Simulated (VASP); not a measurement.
Write the native input for VASP 6.6.1 that does the following.

```yaml
Task: single point
Functional: PBE
Potentials_or_basis: VASP PAW PBE potentials, release 64 (Si)
Cutoff: 500 eV
k_mesh: 1 × 1 × 1
Occupations: gaussian, width 0.01 eV
Spin: no spin polarisation
Dipole_correction: no
Further_INCAR_settings: LREAL = Auto; ALGO = Normal; EDIFF = 1e-06; NBANDS = 166
```

The structure of Si lies in POSCAR:

```
Si
1.0
   10.8620000000      0.0000000000      0.0000000000
    0.0000000000     10.8620000000      0.0000000000
    0.0000000000      0.0000000000     10.8620000000
Si
64
Direct
    0.0092064100      0.0055238400      0.0027619200
    0.1250000000      0.1250000000      0.1250000000
    0.0000000000      0.2500000000      0.2500000000
    0.1250000000      0.3750000000      0.3750000000
    0.2500000000      0.0000000000      0.2500000000
    0.3750000000      0.1250000000      0.3750000000
    0.2500000000      0.2500000000      0.0000000000
    0.3750000000      0.3750000000      0.1250000000
    0.0000000000      0.0000000000      0.5000000000
    0.1250000000      0.1250000000      0.6250000000
    0.0000000000      0.2500000000      0.7500000000
    0.1250000000      0.3750000000      0.8750000000
    0.2500000000      0.0000000000      0.7500000000
    0.3750000000      0.1250000000      0.8750000000
    0.2500000000      0.2500000000      0.5000000000
    0.3750000000      0.3750000000      0.6250000000
    0.0000000000      0.5000000000      0.0000000000
    0.1250000000      0.6250000000      0.1250000000
    0.0000000000      0.7500000000      0.2500000000
    0.1250000000      0.8750000000      0.3750000000
    0.2500000000      0.5000000000      0.2500000000
    0.3750000000      0.6250000000      0.3750000000
    0.2500000000      0.7500000000      0.0000000000
    0.3750000000      0.8750000000      0.1250000000
    0.0000000000      0.5000000000      0.5000000000
    0.1250000000      0.6250000000      0.6250000000
    0.0000000000      0.7500000000      0.7500000000
    0.1250000000      0.8750000000      0.8750000000
    0.2500000000      0.5000000000      0.7500000000
    0.3750000000      0.6250000000      0.8750000000
    0.2500000000      0.7500000000      0.5000000000
    0.3750000000      0.8750000000      0.6250000000
    0.5000000000      0.0000000000      0.0000000000
    0.6250000000      0.1250000000      0.1250000000
    0.5000000000      0.2500000000      0.2500000000
    0.6250000000      0.3750000000      0.3750000000
    0.7500000000      0.0000000000      0.2500000000
    0.8750000000      0.1250000000      0.3750000000
    0.7500000000      0.2500000000      0.0000000000
    0.8750000000      0.3750000000      0.1250000000
    0.5000000000      0.0000000000      0.5000000000
    0.6250000000      0.1250000000      0.6250000000
    0.5000000000      0.2500000000      0.7500000000
    0.6250000000      0.3750000000      0.8750000000
    0.7500000000      0.0000000000      0.7500000000
    0.8750000000      0.1250000000      0.8750000000
    0.7500000000      0.2500000000      0.5000000000
    0.8750000000      0.3750000000      0.6250000000
    0.5000000000      0.5000000000      0.0000000000
    0.6250000000      0.6250000000      0.1250000000
    0.5000000000      0.7500000000      0.2500000000
    0.6250000000      0.8750000000      0.3750000000
    0.7500000000      0.5000000000      0.2500000000
    0.8750000000      0.6250000000      0.3750000000
    0.7500000000      0.7500000000      0.0000000000
    0.8750000000      0.8750000000      0.1250000000
    0.5000000000      0.5000000000      0.5000000000
    0.6250000000      0.6250000000      0.6250000000
    0.5000000000      0.7500000000      0.7500000000
    0.6250000000      0.8750000000      0.8750000000
    0.7500000000      0.5000000000      0.7500000000
    0.8750000000      0.6250000000      0.8750000000
    0.7500000000      0.7500000000      0.5000000000
    0.8750000000      0.8750000000      0.6250000000
```

The input as run:

INCAR

```
PREC = Accurate ; ENCUT = 500
EDIFF = 1E-6 ; ISMEAR = 0
SIGMA = 0.01 ; LREAL = Auto
LASPH = True ; NELM = 120
ALGO = Normal ; ISIF = 2
LWAVE = False ; LCHARG = False
GGA = PE ; NBANDS = 166
GGA_COMPAT = False
```

KPOINTS

```
regular mesh
0
Gamma
  1 1 1
```

Potentials or basis: VASP PAW PBE potentials, release 64 (Si).

Run with:

```bash
$ cat potpaw_PBE.64/Si/POTCAR > POTCAR
$ mpirun -np 1 vasp_gam > vasp.out
```

Results of the run:

```json
{
  "Pressure": "2.8 GPa",
  "Largest force": "1.811 eV/Å",
  "Band gap on the k mesh": "0.65 eV"
}
```

Caveat: the k points lie up to 0.58 Å⁻¹ apart; forces of over 1 eV/Å act on the atoms, so gaps and moduli don't describe the material at rest.

Wall time 5.1 min on 1 thread of Intel Xeon 8481C (shared host), peak memory 0.9 GiB.
